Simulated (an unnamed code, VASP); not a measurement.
## Ba2TeS: VASP beside the unnamed code

File POSCAR:

```
Ba2TeS
1.0
    4.8866742377      0.0000000000      0.0000000000
    0.0000000000      4.8866742377      0.0000000000
    0.0000000000      0.0000000000      6.9170230417
S Ba Te
1 2 1
Direct
    0.0000000000      0.0000000000      0.0000000000
    0.0000000000      0.0000000000      0.5000000000
    0.5000000000      0.5000000000      0.0000000000
    0.5000000000      0.5000000000      0.5000000000
```

INCAR.step1

```
SYSTEM = Ba2TeS
ALGO     = Normal         ! electronic algorithm
EDIFF    = 1E-4           ! SCF threshold, eV
ENCUT    = 520            ! plane-wave cutoff, eV
GGA      = PE             ! functional
ISMEAR   = 0              ! smearing method
LASPH    = .True.         ! aspherical terms in the spheres
LCHARG   = .False.        ! write CHGCAR
LREAL    = .False.        ! projectors in reciprocal space
LWAVE    = .True.         ! write WAVECAR
NBANDS   = 24             ! bands
NELM     = 60             ! most SCF steps
PREC     = Accurate       ! precision mode
SIGMA    = 0.01           ! smearing width, eV
```

INCAR.step2

```
SYSTEM = Ba2TeS
ALGO     = Normal         ! electronic algorithm
EDIFF    = 1E-7           ! SCF threshold, eV
ENCUT    = 520            ! plane-wave cutoff, eV
ISIF     = 2              ! what is computed and relaxed
ISMEAR   = 0              ! smearing method
ISTART   = 1            
LASPH    = .True.         ! aspherical terms in the spheres
LCHARG   = .True.         ! write CHGCAR
LELF     = .True.         ! ELF
LMIXTAU  = .True.       
LREAL    = .False.        ! projectors in reciprocal space
LVHAR    = .True.       
LWAVE    = .False.        ! write WAVECAR
METAGGA  = R2SCAN         ! meta-GGA
NBANDS   = 24             ! bands
NELM     = 60             ! most SCF steps
PREC     = Accurate       ! precision mode
SIGMA    = 0.01           ! smearing width, eV
```

The input KPOINTS:

```
k-points
0
Gamma
  4 4 4
  0 0 0
```

Input for the unnamed code:

```yaml
crystal:
  lattice:
    - [4.8866742377, 0.0, 0.0]
    - [0.0, 4.8866742377, 0.0]
    - [0.0, 0.0, 6.9170230417]
  atoms:
    - { symbol: S, position: [0.0, 0.0, 0.0] }
    - { symbol: Ba, position: [0.0, 0.0, 0.5] }
    - { symbol: Te, position: [0.5, 0.5, 0.5] }
    - { symbol: Ba, position: [0.5, 0.5, 0.0] }
kpoints:
  mp_grid: { grid: [4, 4, 4] }
hamiltonian:
  xc: r2scan
scf:
  occupations: { method: fixed }
  n_extra_bands: 5
output:
  forces: true
  stress: true
  eigenvalues: true
```

Alike in both runs: task single point; functional r2SCAN; k mesh 4 × 4 × 4; no spin polarisation.

|  | VASP | unnamed code |
| --- | --- | --- |
| version | VASP 6.6.1 | unnamed code |
| potentials or method | VASP PAW PBE potentials, release 64 (S, Ba_sv, Te) | plane waves, PAW |
| plane-wave cutoff (eV) | 520 | 500 |
| occupations | gaussian, width 0.01 eV | fixed |
| valence electrons in the cell | 32 | 42 |

```csv
,VASP,unnamed code,unnamed code less VASP
gap on the k mesh at the Fermi level (eV),2.17,2.24,+0.070
pressure (GPa),-1.5,-1.8,-0.32
```

VASP's potentials were made for PBE, not for r2SCAN. VASP's potentials hold 32 valence electrons a cell and the unnamed code's 42, so a difference there can come from the potentials and not from the codes.

Neither program's run includes spin-orbit coupling.

Run times:

- unnamed code: 11 s of wall time on 2 threads of an Arm Neoverse N1, started by `dft run input.yaml --threads 2 --pin off --max-ram 2764MiB --backend cpu --events-out ev --progress --plain --runs-dir out`.

Each time is that of a single run on a shared host, so it is rough. A run may also have computed things that aren't shown. The unnamed code was a development build. These times show the scale of the cost.
